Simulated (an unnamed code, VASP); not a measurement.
**B in VASP and in the unnamed code**

File INCAR:

```
ALGO     = Normal         # electronic algorithm
EDIFF    = 1E-6           # SCF threshold, eV
EDIFFG   = -0.04          # ionic threshold
ENCUT    = 600            # plane-wave cutoff, eV
GGA      = PE             # functional
IBRION   = 2              # ionic algorithm
ISIF     = 3              # what is computed and relaxed
ISMEAR   = 0              # smearing method
LASPH    = T              # aspherical terms in the spheres
LCHARG   = F              # write CHGCAR
LREAL    = F              # projectors in reciprocal space
LWAVE    = F              # write WAVECAR
NELM     = 100            # most SCF steps
NSW      = 90             # ionic steps
PREC     = Accurate       # precision mode
SIGMA    = 0.1            # smearing width, eV
```

Contents of KPOINTS:

```
k-points
0
Gamma
  10 6 1
```

Contents of POSCAR:

```
B
1.0
    1.6337298289      0.0000000000      0.0000000000
   -0.0007785624      2.8591608714      0.0000000000
   -0.4389510147     -0.2902560962     23.8001274036
B
12
Direct
    0.5857623634      0.7843495887      0.9413717564
    0.0779977994      0.2793450809      0.9051015548
    0.4128893695      0.6390447379      0.2800541214
    0.9038390267      0.1365535005      0.2446428199
    0.5232382467      0.7120739647      0.5624390740
    0.0307933897      0.2146422194      0.5987963826
    0.8789232635      0.6143893686      0.3818208120
    0.3864098707      0.1163457051      0.4177076244
    0.0421803738      0.0700242091      0.7644598799
    0.5340139085      0.5655981053      0.7291780954
    0.0670652839      0.6857673382      0.1048526228
    0.5568871042      0.1818661818      0.0695752562
```

Input for the unnamed code:

```yaml
crystal:
  lattice:
    - [1.6337298289, 0.0, 0.0]
    - [-0.0007785624, 2.8591608714, 0.0]
    - [-0.4389510147, -0.2902560962, 23.8001274036]
  atoms:
    - { symbol: B, position: [0.5857623634, 0.7843495887, 0.9413717564] }
    - { symbol: B, position: [0.0779977994, 0.2793450809, 0.9051015548] }
    - { symbol: B, position: [0.4128893695, 0.6390447379, 0.2800541214] }
    - { symbol: B, position: [0.9038390267, 0.1365535005, 0.2446428199] }
    - { symbol: B, position: [0.5232382467, 0.7120739647, 0.562439074] }
    - { symbol: B, position: [0.0307933897, 0.2146422194, 0.5987963826] }
    - { symbol: B, position: [0.8789232635, 0.6143893686, 0.381820812] }
    - { symbol: B, position: [0.3864098707, 0.1163457051, 0.4177076244] }
    - { symbol: B, position: [0.0421803738, 0.0700242091, 0.7644598799] }
    - { symbol: B, position: [0.5340139085, 0.5655981053, 0.7291780954] }
    - { symbol: B, position: [0.0670652839, 0.6857673382, 0.1048526228] }
    - { symbol: B, position: [0.5568871042, 0.1818661818, 0.0695752562] }
basis:
  ecutwfc: 420
kpoints:
  mp_grid: { grid: [10, 6, 1] }
hamiltonian:
  xc: pbe
scf:
  occupations: { method: gaussian, width: 0.1 }
  lower_state_search: "off"
output:
  forces: true
  stress: true
  eigenvalues: true
relax:
  adjacent_minimum: "off"
  f_tol: 0.04
  max_steps: 70
  cell: { stress_tol: 0.4 }
```

Change from the starting cell: the structure that the rattled cell fell into.

Alike in both runs: task relaxation of cell and atoms; functional PBE; k mesh 10 × 6 × 1; occupations gaussian, width 0.1 eV; no spin polarisation.

```csv
,VASP,unnamed code
version,VASP 6.6.1,unnamed code
potentials or method,"VASP PAW PBE potentials, release 64 (B)","scalar-relativistic, plane waves, PAW"
plane-wave cutoff (eV),600,420
valence electrons in the cell,36,36
```

VASP gave:

| Property | Result |
| --- | --- |
| gap on the k mesh at the Fermi level, each at its own relaxed structure (eV) | none |
| relaxed volume (Å³/atom) | 9.04 |
| relaxed length of the cell vector where the two differ most in proportion (Å) | 2.877 |

Problem. Estimate the unnamed code's values.

Solution. gap on the k mesh at the Fermi level, each at its own relaxed structure (eV): none; relaxed volume (Å³/atom): 9.09; relaxed length of the cell vector where the two differ most in proportion (Å): 2.880.

A gap of «none» marks a metal or a gap that the smearing closes.

The k mesh is coarse, so the values compare programs but aren't converged.

Cost of the runs:

- unnamed code: 103 s of wall time on 1 thread of an Arm Neoverse V2, started by `dft run input.yaml --threads 1 --pin off --max-ram 2560MiB --backend cpu --events-out ev --progress --plain --runs-dir out`.

Each run was timed once on a host shared with other jobs, which can slow it. The unnamed code's time covers its whole relaxation, of 10 steps. The unnamed code was a development build. These times show the scale of the cost.
